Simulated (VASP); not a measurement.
# SnO (P6_3mc) in VASP: single point with PBEsol

Aim: the single point of SnO with PBEsol.

Program: VASP 6.6.1. These are calculated values, not measurements. Logs are shortened: lines on timing, memory, paths and dates and some standing lists are left out, and cuts for length are marked.

### Step 1. The cell of the first run

The structure is hexagonal, space group P6_3mc (No. 186). Conventional cell: a = 3.298 Å, b = 3.298 Å, c = 9.216 Å, α = 90.00°, β = 90.00°, γ = 120.00°. Sn (site symmetry 3m) has 3 O at 2.16 Å within 2.9 Å. O (site symmetry 3m) has 3 Sn at 2.16 Å within 2.9 Å.

### Step 2. Single point, PBEsol

INCAR

```
ALGO = Normal
EDIFF = 1E-6
ENCUT = 600
GGA = PS
GGA_COMPAT = False
ISIF = 2
ISMEAR = 0
LASPH = True
LCHARG = False
LREAL = False
LWAVE = False
NBANDS = 28
NELM = 120
PREC = Accurate
SIGMA = 0.01
```

KPOINTS

```
k-points
0
Gamma
  6 6 2
```

POSCAR

```
SnO
1.0
    3.2981563157      0.0000000000      0.0000000000
   -1.6490781578      2.8562871550      0.0000000000
    0.0000000000      0.0000000000      9.2163706585
Sn O
2 2
Direct
    0.3333333333      0.6666666667     -0.0066374709
    0.6666666667      0.3333333333      0.4933625291
    0.3333333333      0.6666666667      0.3816374709
    0.6666666667      0.3333333333      0.8816374709
```

Potentials or basis: VASP PAW PBE potentials, release 64 (Sn_d, O).

The run is started by

```sh
> cat potpaw_PBE.64/Sn_d/POTCAR potpaw_PBE.64/O/POTCAR > POTCAR
> mpirun -np 1 vasp_std > vasp.out
```

OUTCAR:

```text
EDIFF = 1E-6
   ENCUT = 600
   GGA = PS
   ISIF = 2
   ISMEAR = 0
   LASPH = True
   LREAL = False
   NELM = 120
   PREC = Accurate

 ion  position               nearest neighbor table
   1  0.333  0.667  0.993-   4 2.16   4 2.16   4 2.16
   2  0.667  0.333  0.493-   3 2.16   3 2.16   3 2.16
   3  0.333  0.667  0.382-   2 2.16   2 2.16   2 2.16
   4  0.667  0.333  0.882-   1 2.16   1 2.16   1 2.16

  LATTYP: Found a hexagonal cell.
 ALAT       =     3.2981563157
 C/A-ratio  =     2.7944008035

  Lattice vectors:

 A1 = (   3.2981563157,   0.0000000000,   0.0000000000)
 A2 = (  -1.6490781578,   2.8562871550,   0.0000000000)
 A3 = (   0.0000000000,   0.0000000000,   9.2163706585)

Analysis of symmetry for initial positions (statically):
=====================================================================
 Subroutine PRICEL returns:
 Original cell was already a primitive cell.

 Routine SETGRP: Setting up the symmetry group for a
 hexagonal supercell.

 Subroutine GETGRP returns: Found 12 space group operations
 (whereof  6 operations were pure point group operations)
 out of a pool of 24 trial point group operations.

The static configuration has the point symmetry C_3v.
 The point group associated with its full space group is C_6v.

Analysis of symmetry for dynamics (positions and initial velocities):
=====================================================================
 Subroutine PRICEL returns:
 Original cell was already a primitive cell.

 Routine SETGRP: Setting up the symmetry group for a
 hexagonal supercell.

 Subroutine GETGRP returns: Found 12 space group operations
 (whereof  6 operations were pure point group operations)
 out of a pool of 24 trial point group operations.

The dynamic configuration has the point symmetry C_3v.
 The point group associated with its full space group is C_6v.

 Subroutine INISYM returns: Found 12 space group operations
 (whereof  6 operations are pure point group operations),
 and found     1 'primitive' translations

----------------------------------------------------------------------------------------

[... 78 lines left out ...]
   ICHARG =      2    charge: 1-file 2-atom 10-const
   ISPIN  =      1    spin polarized calculation?
   LNONCOLLINEAR =      F non collinear calculations
   LSORBIT =      F    spin-orbit coupling
   LASPH  =      T    aspherical Exc in radial PAW
   ENCUT  =  600.0 eV  44.10 Ry    6.64 a.u.   6.59  6.59 18.41*2*pi/ulx,y,z
   NELM   =    120;   NELMIN=  2; NELMDL= -5     # of ELM steps
   EDIFF  = 0.1E-05   stopping-criterion for ELM
   LREAL  =      F    real-space projection
   EDIFFG = 0.1E-04   stopping-criterion for IOM
   NSW    =      0    number of steps for IOM
   IBRION =     -1    ionic relax: 0-MD 1-quasi-New 2-CG
   NFREE  =      0    steps in history (QN), initial steepest desc. (CG)
   ISIF   =      2    stress and relaxation
   ISYM   =      2    0-nonsym 1-usesym 2-fastsym
   POTIM  = 0.5000    time-step for ionic-motion
   TEBEG  =    0.0;   TEEND  =   0.0 temperature during run
   PSTRESS=    0.0 pullay stress
   NELECT =      40.0000    total number of electrons
   NUPDOWN=      -1.0000    fix difference up-down
   EMIN   =  10.00;   EMAX   =-10.00  energy-range for DOS
   EFERMI =   0.00;   METHOD = LEGACY
   ISMEAR =     0;   SIGMA  =   0.01  broadening in eV -4-tet -1-fermi 0-gaus
   EFERMI_NEDOS =   21; number of points for ismear=-14 and -15
   IALGO  =     38    algorithm
   IMIX   =      4    mixing-type and parameters
     AMIX     =   0.40;   BMIX     =  1.00
     AMIX_MAG =   1.60;   BMIX_MAG =  1.00
  volume/ion in A,a.u.               =      21.71       146.48
  Fermi-wavevector in a.u.,A,eV,Ry     =   1.264398  2.389366 21.751667  1.598702
  Thomas-Fermi vector in A             =   2.397705
   LORBIT       =      0    0 simple, 1 ext, 2 COOP (PROOUT), +10 PAW based schemes
   GGA     = PS    functional components
   LHFCALC =     F    Hartree Fock is set to
   AEXX    =    0.0000 exact exchange contribution
   IVDW    =     0    specifies the selected vdW correction
   LEPSILON=     F    determine dielectric tensor
   LRPA    =     F    only Hartree local field effects (RPA)
 non-spin polarized calculation
 Gauss-broadening in eV      SIGMA  =   0.01
  energy-cutoff  :      600.00
  volume of cell :       86.82
 maximum number of plane-waves:      2940
 NGX is ok and might be reduce to    28

 number of electron      39.9999994 magnetization

 Free energy of the ion-electron system (eV)
  ---------------------------------------------------
  ext. energy  EPLUGINS =         0.00000000
  ---------------------------------------------------
  free energy    TOTEN  =       -22.76359386 eV

  energy without entropy =      -22.76359386  energy(sigma->0) =      -22.76359386

 E-fermi :   3.9346     XC(G=0):  -9.1784

 val. band max:        3.7907219645   @ k =   0.3333   0.3333   0.0000
 cond. band min:       5.1008873392   @ k =   0.0000   0.0000   0.0000
 fundamental gap:      1.3101653747
 Fermi energy:         3.9346074357

 k-point     1 :       0.0000    0.0000    0.0000
  band No.  band energies     occupation
      1     -17.0203      2.00000
      2     -17.0167      2.00000
      3     -17.0161      2.00000
      4     -17.0161      2.00000
      5     -17.0160      2.00000
      6     -17.0160      2.00000
[... 423 lines left out ...]
     27      12.7257      0.00000
     28      12.7257      0.00000

------------------------ aborting loop because EDIFF is reached ----------------------------------------

  FORCE on cell =-STRESS in cart. coord.  units (eV):
  Direction    XX          YY          ZZ          XY          YZ          ZX
  --------------------------------------------------------------------------------------
  -------------------------------------------------------------------------------------
  Total        0.2090069      0.2090069      0.0889903      0.0000000     -0.0000000      0.0000000
  in kB        3.8568988      3.8568988      1.6421787      0.0000000     -0.0000000      0.0000000
  external PRESSURE =       3.1186588 kB  Pullay stress =       0.0000000 kB

 VOLUME and BASIS-vectors are now :
 -----------------------------------------------------------------------------
  energy-cutoff  :      600.00
  volume of cell :       86.82
      direct lattice vectors                 reciprocal lattice vectors
     3.298156316  0.000000000  0.000000000     0.303199698  0.175052427  0.000000000
    -1.649078158  2.856287155  0.000000000     0.000000000  0.350104855  0.000000000
     0.000000000  0.000000000  9.216370659     0.000000000  0.000000000  0.108502581

 POSITION                                       TOTAL-FORCE (eV/Angst)
 -----------------------------------------------------------------------------------
     -0.00000      1.90419      9.15520         0.000000      0.000000      0.256929
      1.64908      0.95210      4.54701         0.000000     -0.000000      0.256929
     -0.00000      1.90419      3.51731        -0.000000      0.000000     -0.256929
      1.64908      0.95210      8.12550         0.000000     -0.000000     -0.256929
 -----------------------------------------------------------------------------------
    total drift:                               -0.000000      0.000000      0.000795

  FREE ENERGIE OF THE ION-ELECTRON SYSTEM (eV)
  ---------------------------------------------------
  free  energy   TOTEN  =       -22.7635938596 eV

  energy  without entropy=      -22.7635938596  energy(sigma->0) =      -22.76359386
```

OSZICAR:

```text
N       E                     dE             d eps       ncg     rms          rms(c)
DAV:   1     0.455757942163E+03    0.45576E+03   -0.21821E+04   820   0.220E+03
DAV:   2     0.488135242233E+02   -0.40694E+03   -0.38776E+03   832   0.566E+02
DAV:   3    -0.221998666629E+02   -0.71013E+02   -0.69561E+02   880   0.196E+02
DAV:   4    -0.261477220707E+02   -0.39479E+01   -0.39221E+01   944   0.488E+01
DAV:   5    -0.262364318660E+02   -0.88710E-01   -0.88694E-01   844   0.783E+00    0.111E+01
DAV:   6    -0.229971941596E+02    0.32392E+01   -0.16334E+01  1200   0.482E+01    0.605E+00
DAV:   7    -0.228039972726E+02    0.19320E+00   -0.22911E+00   832   0.974E+00    0.264E+00
DAV:   8    -0.227719077957E+02    0.32089E-01   -0.40663E-01   884   0.391E+00    0.875E-01
DAV:   9    -0.227623185162E+02    0.95893E-02   -0.37185E-02  1300   0.204E+00    0.293E-01
DAV:  10    -0.227643371529E+02   -0.20186E-02   -0.95880E-03  1004   0.996E-01    0.207E-01
DAV:  11    -0.227635542849E+02    0.78287E-03   -0.38754E-03  1216   0.605E-01    0.367E-02
DAV:  12    -0.227635901585E+02   -0.35874E-04   -0.47582E-04   824   0.148E-01    0.332E-02
DAV:  13    -0.227635936577E+02   -0.34992E-05   -0.85640E-05  1036   0.719E-02    0.686E-03
DAV:  14    -0.227635938596E+02   -0.20192E-06   -0.87246E-06  1012   0.285E-02
   1 F= -.22763594E+02 E0= -.22763594E+02  d E =-.383740E-93
```

Run time: 47 s. Hardware: 1 thread of Intel Xeon 8481C, shared host; peak memory 0.25 GiB.

What came out:

```
Free energy            : -22.7636 eV
Pressure               : 0.3 GPa
Largest force          : 0.257 eV/Å
Band gap on the k mesh : 1.31 eV (least direct gap 1.62 eV)
```

Forces in eV/Å, atoms in the order of the input:
```
Sn   0.000  0.000  0.257
Sn   0.000  0.000  0.257
O    0.000  0.000 -0.257
O    0.000  0.000 -0.257
```

Caveat: the structure was generated, so it needn't be the stable form of SnO; the PAW data sets were made with another functional, which shifts forces and pressure a little; spin-orbit coupling is left out, which moves the levels of the heavy elements. A k mesh can miss the band edges.
